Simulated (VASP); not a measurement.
A run of VASP 6.6.1 is set up as follows.

File INCAR:

```
SYSTEM = Sn15O16
ALGO     = Normal         ! electronic algorithm
EDIFF    = 1E-6           ! SCF threshold, eV
ENCUT    = 520            ! plane-wave cutoff, eV
GGA      = PE             ! functional
ISIF     = 2              ! what is computed and relaxed
ISMEAR   = 0              ! smearing method
ISPIN    = 2              ! spin polarisation
LASPH    = .TRUE.         ! aspherical terms in the spheres
LCHARG   = .FALSE.        ! write CHGCAR
LORBIT   = 11             ! projections on sites
LREAL    = Auto         
LUSENCCL = .FALSE.      
LWAVE    = .FALSE.        ! write WAVECAR
MAGMOM   = 0 0 0 0 0 0 0 0 0 0 0 0 0 0 0 0 0 0 0.75 0 0 0.75 0 0 0 0 0.75 0 0.75 0 0 ! initial moments
NBANDS   = 178            ! bands
NELECT   = 309.0        
NELM     = 150            ! most SCF steps
PREC     = Accurate       ! precision mode
SIGMA    = 0.02           ! smearing width, eV
```

The input KPOINTS:

```
k-points
0
G
  3 3 3
  0 0 0
```

The input POSCAR:

```
Sn15O16
1.0
   -7.7365256589      0.0000000000     -5.0662403107
    7.7365256589      0.0000000000     -5.0662403107
    0.0000000000     -7.7365256589      5.0662403107
Sn O
15 16
Direct
    0.5066113973      0.0066113973      0.7414616271
    0.5066113973      0.5151497702      0.2500000000
    0.0151497702      0.0066113973      0.2500000000
    0.2552849361      0.2552849361      0.7500000000
    0.7552849361      0.7552849361      0.7500000000
    0.7558781908      0.2558781908      0.2500000000
    0.0151497702      0.5151497702      0.7585383729
    0.7335505079      0.4870014080     -0.0034509001
    0.9870014080      0.7404523081      0.5034509001
    0.9870014080      0.2335505079     -0.0034509001
    0.4907752547      0.7476107994      0.0068355447
    0.7339397100      0.9907752547      0.4931644553
    0.2404523081      0.4870014080      0.5034509001
    0.2476107994      0.9907752547      0.0068355447
    0.4907752547      0.2339397100      0.4931644553
    0.7470564552      0.4979227992      0.2500000000
   -0.0068237316      0.7479678956      0.7482634056
   -0.0020772008      0.2470564552      0.2500000000
    0.5251136777      0.7533009453      0.2500000000
    0.7497044900     -0.0050871373      0.7517365944
    0.2479678956      0.4931762684      0.7482634056
    0.2533009453      0.0251136777      0.2500000000
    0.4949128627      0.2497044900      0.7517365944
    0.7497044900      0.7479678956      0.5047916272
    0.9931762684      0.9949128628      0.9952083728
   -0.0020772008      0.4979227992      0.5008663441
    0.5251136777      0.0251136777      0.5218127324
    0.7470564552      0.2470564552      0.9991336560
    0.2533009453      0.7533009453      0.9781872676
    0.2479678956      0.2497044900      0.5047916272
    0.4949128627      0.4931762684      0.9952083728
```

Potentials or basis: VASP PAW PBE potentials, release 64 (Sn_d, O).

Command:

```console
$ cat potpaw_PBE.64/Sn_d/POTCAR potpaw_PBE.64/O/POTCAR > POTCAR
$ mpirun -np 1 vasp_std > vasp.out
```

Task: Predict the net moment.

Result: 0.13 μB per cell.

Task: Predict the largest force.

Result: 0.094 eV/Å.

Forces in eV/Å, atoms in the order of the input:
```
Sn   0.000 -0.009  0.086
Sn  -0.009  0.000  0.086
Sn   0.009  0.000  0.086
Sn   0.000  0.000  0.094
Sn   0.000  0.000  0.094
Sn   0.000  0.000  0.071
Sn   0.000  0.009  0.086
Sn  -0.004 -0.004 -0.081
Sn  -0.004  0.004 -0.081
Sn   0.004 -0.004 -0.081
Sn  -0.014  0.014 -0.072
Sn  -0.014 -0.014 -0.072
Sn   0.004  0.004 -0.081
Sn   0.014  0.014 -0.072
Sn   0.014 -0.014 -0.072
O    0.000  0.000  0.000
O   -0.001 -0.007 -0.005
O    0.000  0.000  0.000
O    0.013  0.000  0.013
O    0.001  0.007 -0.005
O    0.001 -0.007 -0.005
O   -0.013  0.000  0.013
O   -0.001  0.007 -0.005
O    0.007  0.001 -0.005
O   -0.007 -0.001 -0.005
O    0.000  0.000  0.000
O    0.000  0.013  0.013
O    0.000  0.000  0.000
O    0.000 -0.013  0.013
O   -0.007  0.001 -0.005
O    0.007 -0.001 -0.005
```

Caveat: the cell carries a net charge on a neutralising background, which shifts energy and pressure; the cell differs from its parent crystal (atoms taken out, then relaxed in part).

Cost: the PBE single point behind this (31 atoms in its input) took 7.7 min on one NVIDIA H100 GPU, with one MPI rank of AMD EPYC 7R13 (Zen 3). The host and GPU were shared with other jobs.
